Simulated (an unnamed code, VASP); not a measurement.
Two plane-wave programs on SiC

The input INCAR:

```
PREC = Accurate ; ENCUT = 520
EDIFF = 1E-6 ; ISMEAR = 0
SIGMA = 0.05 ; LREAL = False
LASPH = True ; NELM = 80
ALGO = Normal ; ISIF = 2
LWAVE = False ; LCHARG = False
GGA = PE ; NBANDS = 26
```

KPOINTS

```
Automatic mesh
0
Gamma
  10 10 3
```

File POSCAR:

```
SiC
1.0
   -3.0759982064      0.0000000000      0.0000000000
   -1.5379991032     -2.6638925888      0.0000000000
   -0.3843459759     -0.2219022526     10.0960000000
Si C
4 4
Direct
    0.2788759583      0.2788759583      0.6537500000
    0.3205259583      0.3205259583      0.1537500000
    0.5913842917      0.5913842917      0.9037500000
    0.6330342917      0.6330342917      0.4037500000
    0.2628407083      0.2628407083      0.8462500000
    0.3044907083      0.3044907083      0.3462500000
    0.6586490417      0.6586490417      0.0962500000
    0.6169990417      0.6169990417      0.5962500000
```

Input for the unnamed code:

```yaml
crystal:
  lattice:
    - [-3.0759982064, 0.0, 0.0]
    - [-1.5379991032, -2.6638925888, 0.0]
    - [-0.3843459759, -0.2219022526, 10.096]
  atoms:
    - { symbol: Si, position: [0.2788759583, 0.2788759583, 0.65375] }
    - { symbol: Si, position: [0.3205259583, 0.3205259583, 0.15375] }
    - { symbol: Si, position: [0.5913842917, 0.5913842917, 0.90375] }
    - { symbol: Si, position: [0.6330342917, 0.6330342917, 0.40375] }
    - { symbol: C, position: [0.2628407083, 0.2628407083, 0.84625] }
    - { symbol: C, position: [0.3044907083, 0.3044907083, 0.34625] }
    - { symbol: C, position: [0.6586490417, 0.6586490417, 0.09625] }
    - { symbol: C, position: [0.6169990417, 0.6169990417, 0.59625] }
basis:
  ecutwfc: 420
kpoints:
  mp_grid: { grid: [10, 10, 3] }
hamiltonian:
  xc: pbe
scf:
  occupations: { method: gaussian, width: 0.05 }
output:
  forces: true
  stress: true
  eigenvalues: true
```

Alike in both runs: task single point; functional PBE; k mesh 10 × 10 × 3; occupations gaussian, width 0.05 eV; no spin polarisation.

```csv
,VASP,unnamed code
version,VASP 6.6.1,unnamed code
potentials or method,"VASP PAW PBE potentials, release 64 (Si, C)","scalar-relativistic, plane waves, PAW"
plane-wave cutoff (eV),520,420
valence electrons in the cell,32,32
```

The unnamed code gave:

| Quantity | Value |
| --- | --- |
| gap on the k mesh at the Fermi level (eV) | 2.24 |
| least direct gap on the mesh (eV) | 3.89 |
| pressure (GPa) | 3.4 |
| traceless stress, the component that is largest in VASP (GPa) | 4.90 |
| rms of the force components (eV/Å) | 0.549 |

Problem. Estimate VASP's values.

Solution. gap on the k mesh at the Fermi level (eV): 2.24; least direct gap on the mesh (eV): 3.88; pressure (GPa): 3.4; traceless stress, the component that is largest in VASP (GPa): 4.92; rms of the force components (eV/Å): 0.549.

Atom by atom the forces differ by 0.001 eV/Å (rms over components).

How long it took:

- unnamed code: 7.3 s of wall time on 2 threads of an Arm Neoverse V1, started by `dft run input.yaml --threads 2 --pin off --max-ram 5120MiB --backend cpu --events-out ev --progress --plain --runs-dir out`.

Each time is that of a single run on a shared host, so it is rough. A time includes anything else that the run computed. The unnamed code was a development build. These times show the scale of the cost.
